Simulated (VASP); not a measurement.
# ScAl17N18 (a cell with a defect) in VASP: single point with PBE

Aim: the single point of ScAl17N18 (a cell with a defect) with PBE.

Everything below comes from runs of VASP 6.6.1. Logs are shortened: lines on timing, memory, paths and dates and some standing lists are left out, and cuts for length are marked.

## (1) The cell of the first run

The cell holds a defect, 36 atoms: a = 7.387 Å, b = 7.387 Å, c = 7.387 Å, α = 78.93°, β = 78.93°, γ = 78.93°.

## (2) Single point, PBE

File INCAR:

```
ALGO = Normal
EDIFF = 1E-6
ENCUT = 520
GGA = PE
ISIF = 2
ISMEAR = 0
LASPH = True
LCHARG = True
LELF = True
LREAL = Auto
LVHAR = True
LWAVE = False
NBANDS = 100
NELM = 100
PREC = Accurate
SIGMA = 0.02
```

File KPOINTS:

```
Automatic mesh
0
Gamma
  2 2 2
  0.5 0.5 0.5
```

File POSCAR:

```
ScAl17N18
1.0
   -4.6953054928     -2.7108358902      5.0180193525
    4.6953054928     -2.7108358902      5.0180193525
    0.0000000000      5.4216717804      5.0180193525
Sc Al N
1 17 18
Direct
    0.6074894122      0.6074894122      0.2741560788
    0.6119712894      0.2743920908      0.6130470387
    0.2743920908      0.9463803720      0.2786379561
    0.9463803720      0.2743920908      0.2786379561
    0.2743920908      0.6119712894      0.6130470387
    0.6119712894      0.9463803720      0.9410587574
    0.2786996100      0.2786996100      0.9453662767
    0.9434342613      0.9434342613      0.6101009280
    0.9463803720      0.6119712894      0.9410587574
    0.8912428353      0.5557814315      0.5579095020
    0.8892357924      0.2218395488      0.8885062154
    0.5557814315      0.8912428353      0.5579095020
    0.2218395488      0.2218395488      0.5559024591
    0.5558919459      0.5558919459      0.8827854112
    0.8912428353      0.8912428353      0.2224480982
    0.5558919459      0.2161187445      0.2225586126
    0.2218395488      0.8892357924      0.8885062154
    0.2161187445      0.5558919459      0.2225586126
    0.7453621750      0.7453621750      0.4120288416
    0.7390087215      0.4035164005      0.7367541359
    0.4035164005      0.0700874692      0.4056753881
    0.0700874692      0.4035164005      0.4056753881
    0.4035164005      0.7390087215      0.7367541359
    0.7390087215      0.0700874692      0.0701830672
    0.4073668736      0.4073668736      0.0740335402
    0.0713724178      0.0713724178      0.7380390845
    0.0700874692      0.7390087215      0.0701830672
    0.6875934078      0.3283478649      0.3542600745
    0.6825735927      0.0170811438      0.6837478105
    0.3283478649      0.6875934078      0.3542600745
    0.0170811438      0.0170811438      0.3492402593
    0.3498242261      0.3498242261      0.6832255887
    0.6875934078      0.6875934078     -0.0049854685
    0.3498242261      0.0165589221      0.0164908927
    0.0170811438      0.6825735927      0.6837478105
    0.0165589221      0.3498242261      0.0164908927
```

Potentials or basis: VASP PAW PBE potentials, release 64 (Sc_sv, Al, N).

Launch:

```sh
$ cat potpaw_PBE.64/Sc_sv/POTCAR potpaw_PBE.64/Al/POTCAR potpaw_PBE.64/N/POTCAR > POTCAR
$ mpirun -np 1 vasp_std > vasp.out
```

OUTCAR:

```text
EDIFF = 1E-6
   ENCUT = 520
   GGA = PE
   ISIF = 2
   ISMEAR = 0
   LASPH = True
   LREAL = Auto
   NELM = 100
   PREC = Accurate

 ion  position               nearest neighbor table
   1  0.607  0.607  0.274-  33 2.04  30 2.04  28 2.04  19 2.08  14 3.09  16 3.09  18 3.09   9 3.16
                             6 3.16   4 3.16   3 3.16   5 3.16   2 3.16  15 3.16  10 3.16  12 3.16
   2  0.612  0.274  0.613-  29 1.87  28 1.87  20 1.91  32 1.91  12 3.05  14 3.07  11 3.08   6 3.08
                            13 3.10   8 3.11  16 3.11  10 3.12   7 3.13   4 3.14   1 3.16   5 3.17
   3  0.274  0.946  0.279-  31 1.87  30 1.87  21 1.91  34 1.91  15 3.05  16 3.07  13 3.08   4 3.08
                            17 3.10   8 3.11  18 3.11  12 3.12   7 3.13   5 3.14   1 3.16   6 3.17
   4  0.946  0.274  0.279-  31 1.87  28 1.87  22 1.91  36 1.91  15 3.05  18 3.07  13 3.08   3 3.08
                            11 3.10   8 3.11  16 3.11  10 3.12   7 3.13   2 3.14   1 3.16   9 3.17
   5  0.274  0.612  0.613-  35 1.87  30 1.87  23 1.91  32 1.91  10 3.05  14 3.07  17 3.08   9 3.08
                            13 3.10   8 3.11  18 3.11  12 3.12   7 3.13   3 3.14   1 3.16   2 3.17
   6  0.612  0.946  0.941-  29 1.87  33 1.87  24 1.91  34 1.91  12 3.05  16 3.07  11 3.08   2 3.08
                            17 3.10   8 3.11  14 3.11  15 3.12   7 3.13   9 3.14   1 3.16   3 3.17
   7  0.279  0.279  0.945-  34 1.90  36 1.90  32 1.90  25 1.94  16 3.08  18 3.08  14 3.08  13 3.10
                            17 3.10  11 3.10   2 3.13   5 3.13   4 3.13   3 3.13   6 3.13   9 3.13
   8  0.943  0.943  0.610-  29 1.90  35 1.90  31 1.90  26 1.93  10 3.07  12 3.07  15 3.07  11 3.10
                            17 3.10  13 3.10   6 3.11   9 3.11   2 3.11   5 3.11   4 3.11   3 3.11
   9  0.946  0.612  0.941-  35 1.87  33 1.87  27 1.91  36 1.91  10 3.05  18 3.07  17 3.08   5 3.08
[... 23 lines left out ...]
  23  0.404  0.739  0.737-  14 1.89  17 1.90  12 1.90   5 1.91
  24  0.739  0.070  0.070-  16 1.89  11 1.90  15 1.90   6 1.91
[... 10 lines left out ...]
  35  0.017  0.683  0.684-   9 1.87   5 1.87  10 1.90   8 1.90
  36  0.017  0.350  0.016-   7 1.90   9 1.91   4 1.91  11 1.92

  LATTYP: Found a trigonal (rhomboedric) cell.
 ALAT       =     7.3874923429
 COS(alpha) =     0.1920888226

  Lattice vectors:

 A1 = (  -4.6953054928,  -2.7108358902,   5.0180193525)
 A2 = (   4.6953054928,  -2.7108358902,   5.0180193525)
 A3 = (   0.0000000000,   5.4216717804,   5.0180193525)

Analysis of symmetry for initial positions (statically):
=====================================================================
 Subroutine PRICEL returns:
 Original cell was already a primitive cell.

 Routine SETGRP: Setting up the symmetry group for a
 trigonal (rhombohedral) supercell.

 Subroutine GETGRP returns: Found  6 space group operations
 (whereof  2 operations were pure point group operations)
 out of a pool of 12 trial point group operations.

The static configuration has the point symmetry C_1h.
 The point group associated with its full space group is C_3v.

[... 180 lines left out ...]
  Fermi-wavevector in a.u.,A,eV,Ry     =   1.202834  2.273027 19.685050  1.446810
  Thomas-Fermi vector in A             =   2.338605
   LORBIT       =      0    0 simple, 1 ext, 2 COOP (PROOUT), +10 PAW based schemes
   GGA     = PE    functional components
   LHFCALC =     F    Hartree Fock is set to
   AEXX    =    0.0000 exact exchange contribution
   IVDW    =     0    specifies the selected vdW correction
   LEPSILON=     F    determine dielectric tensor
   LRPA    =     F    only Hartree local field effects (RPA)
 non-spin polarized calculation
 Gauss-broadening in eV      SIGMA  =   0.02
  energy-cutoff  :      520.00
  volume of cell :      383.22
 maximum number of plane-waves:     10309
 NGX is ok and might be reduce to    54

 number of electron     152.0000005 magnetization

 Free energy of the ion-electron system (eV)
  ---------------------------------------------------
  ext. energy  EPLUGINS =         0.00000000
  ---------------------------------------------------
  free energy    TOTEN  =      -270.32703460 eV

  energy without entropy =     -270.32703460  energy(sigma->0) =     -270.32703460

 E-fermi :   5.8440     XC(G=0): -10.8882

 val. band max:        5.6899855853   @ k =  -0.2500   0.2500   0.2500
 cond. band min:      10.4941460357   @ k =  -0.2500   0.2500   0.2500
 fundamental gap:      4.8041604503
 Fermi energy:         5.8439549043

 k-point     1 :       0.2500    0.2500    0.2500
  band No.  band energies     occupation
      1     -40.8641      2.00000
      2     -19.6818      2.00000
      3     -19.6818      2.00000
      4     -19.6714      2.00000
      5      -8.8908      2.00000
      6      -7.9322      2.00000
[... 80 lines left out ...]
     87      12.0499      0.00000
     88      12.0499      0.00000

 k-point     2 :      -0.2500    0.2500    0.2500
  band No.  band energies     occupation
      1     -40.8641      2.00000
      2     -19.6818      2.00000
      3     -19.6818      2.00000
      4     -19.6714      2.00000
      5      -8.7612      2.00000
      6      -8.2098      2.00000
[... 80 lines left out ...]
     87      12.3005      0.00000
     88      12.3670      0.00000
 [bands above 88 left out]

------------------------ aborting loop because EDIFF is reached ----------------------------------------

  FORCE on cell =-STRESS in cart. coord.  units (eV):
  Direction    XX          YY          ZZ          XY          YZ          ZX
  --------------------------------------------------------------------------------------
  -------------------------------------------------------------------------------------
  Total        9.4650384      9.4650384      6.0470740      0.0000000      0.0000000      0.0000000
  in kB       39.5714806     39.5714806     25.2816377      0.0000000      0.0000000      0.0000000
  external PRESSURE =      34.8081997 kB  Pullay stress =       0.0000000 kB

 VOLUME and BASIS-vectors are now :
 -----------------------------------------------------------------------------
  energy-cutoff  :      520.00
  volume of cell :      383.22
      direct lattice vectors                 reciprocal lattice vectors
    -4.695305493 -2.710835890  5.018019352    -0.106489344 -0.061481651  0.066427271
     4.695305493 -2.710835890  5.018019352     0.106489344 -0.061481651  0.066427271
     0.000000000  5.421671780  5.018019352     0.000000000  0.122963302  0.066427271

 POSITION                                       TOTAL-FORCE (eV/Angst)
 -----------------------------------------------------------------------------------
      0.00000     -1.80722      7.47251         0.000000      0.000000      0.022484
     -1.58504      0.92095      7.52407        -0.004550     -0.001778      0.003952
      3.15519     -1.79863      7.52407         0.000735      0.004830      0.003952
     -3.15519     -1.79863      7.52407        -0.000735      0.004830      0.003952
      1.58504      0.92095      7.52407         0.004550     -0.001778      0.003952
      1.57015      0.87768     12.54209        -0.003815     -0.003052      0.003952
[... 28 lines left out ...]
      3.12469      1.81041      6.94194        -0.002265      0.001307      0.001663
      1.56478     -0.90380      1.92127        -0.001537     -0.000887      0.002190
 -----------------------------------------------------------------------------------
    total drift:                               -0.000000     -0.000021     -0.005330

  FREE ENERGIE OF THE ION-ELECTRON SYSTEM (eV)
  ---------------------------------------------------
  free  energy   TOTEN  =      -270.3270345962 eV

  energy  without entropy=     -270.3270345962  energy(sigma->0) =     -270.32703460
```

OSZICAR:

```text
N       E                     dE             d eps       ncg     rms          rms(c)
DAV:   1     0.995631068913E+03    0.99563E+03   -0.68150E+04   400   0.140E+03
DAV:   2    -0.209350346001E+03   -0.12050E+04   -0.11586E+04   504   0.318E+02
DAV:   3    -0.312853499681E+03   -0.10350E+03   -0.10271E+03   560   0.113E+02
DAV:   4    -0.315900688393E+03   -0.30472E+01   -0.30338E+01   584   0.211E+01
DAV:   5    -0.316039308528E+03   -0.13862E+00   -0.13854E+00   552   0.395E+00    0.393E+01
DAV:   6    -0.269633843256E+03    0.46405E+02   -0.19565E+02   544   0.415E+01    0.144E+01
DAV:   7    -0.270463086639E+03   -0.82924E+00   -0.13280E+01   584   0.141E+01    0.954E+00
DAV:   8    -0.270342199906E+03    0.12089E+00   -0.98855E-01   608   0.434E+00    0.195E+00
DAV:   9    -0.270328063038E+03    0.14137E-01   -0.10982E-01   576   0.131E+00    0.732E-01
DAV:  10    -0.270324731025E+03    0.33320E-02   -0.44261E-02   608   0.729E-01    0.386E-01
DAV:  11    -0.270326469640E+03   -0.17386E-02   -0.57772E-03   568   0.331E-01    0.176E-01
DAV:  12    -0.270326933376E+03   -0.46374E-03   -0.12771E-03   496   0.133E-01    0.782E-02
DAV:  13    -0.270327041114E+03   -0.10774E-03   -0.27117E-04   528   0.696E-02    0.251E-02
DAV:  14    -0.270327033309E+03    0.78050E-05   -0.46349E-05   600   0.323E-02    0.972E-03
DAV:  15    -0.270327034475E+03   -0.11658E-05   -0.19886E-05   480   0.133E-02    0.758E-03
DAV:  16    -0.270327034596E+03   -0.12144E-06   -0.10422E-06   304   0.594E-03
   1 F= -.27032703E+03 E0= -.27032703E+03  d E =-.154332E-27
```

Wall time 2.1 min (1 thread of AMD EPYC 9R45 (Zen 5), shared host); peak memory 0.39 GiB.

Results:

- Free energy: -270.3270 eV
- Pressure: 3.5 GPa
- Largest force: 0.069 eV/Å
- Band gap on the k mesh: 4.80 eV

Forces in eV/Å, atoms in the order of the input:
```
Sc   0.000  0.000  0.022
Al  -0.005 -0.002  0.004
Al   0.001  0.005  0.004
Al  -0.001  0.005  0.004
Al   0.005 -0.002  0.004
Al  -0.004 -0.003  0.004
Al   0.000  0.000 -0.006
Al   0.000  0.000 -0.006
Al   0.004 -0.003  0.004
Al   0.011 -0.006 -0.006
Al   0.000  0.000 -0.002
Al  -0.011 -0.006 -0.006
Al   0.000  0.000 -0.002
Al   0.000 -0.006 -0.002
Al   0.000  0.012 -0.006
Al  -0.006  0.003 -0.002
Al   0.000  0.000 -0.002
Al   0.006  0.003 -0.002
N    0.000  0.000  0.064
N   -0.001  0.006  0.000
N    0.005 -0.002  0.000
N   -0.005 -0.002  0.000
N    0.001  0.006  0.000
N    0.005 -0.003  0.000
N    0.000  0.000 -0.006
N    0.000  0.000  0.001
N   -0.005 -0.003  0.000
N   -0.056  0.032 -0.024
N    0.002  0.001  0.002
N    0.056  0.032 -0.024
N    0.000 -0.003  0.002
N    0.000  0.002  0.002
N    0.000 -0.065 -0.024
N    0.002 -0.001  0.002
N   -0.002  0.001  0.002
N   -0.002 -0.001  0.002
```

Levels at points of the mesh, in eV from the valence-band top:
```tsv
k point	band 74	band 75	band 76	band 77	band 78	band 79
(0.25, 0.25, 0.25)	-0.21	-0.11	-0.11	5.03	5.03	5.19
```
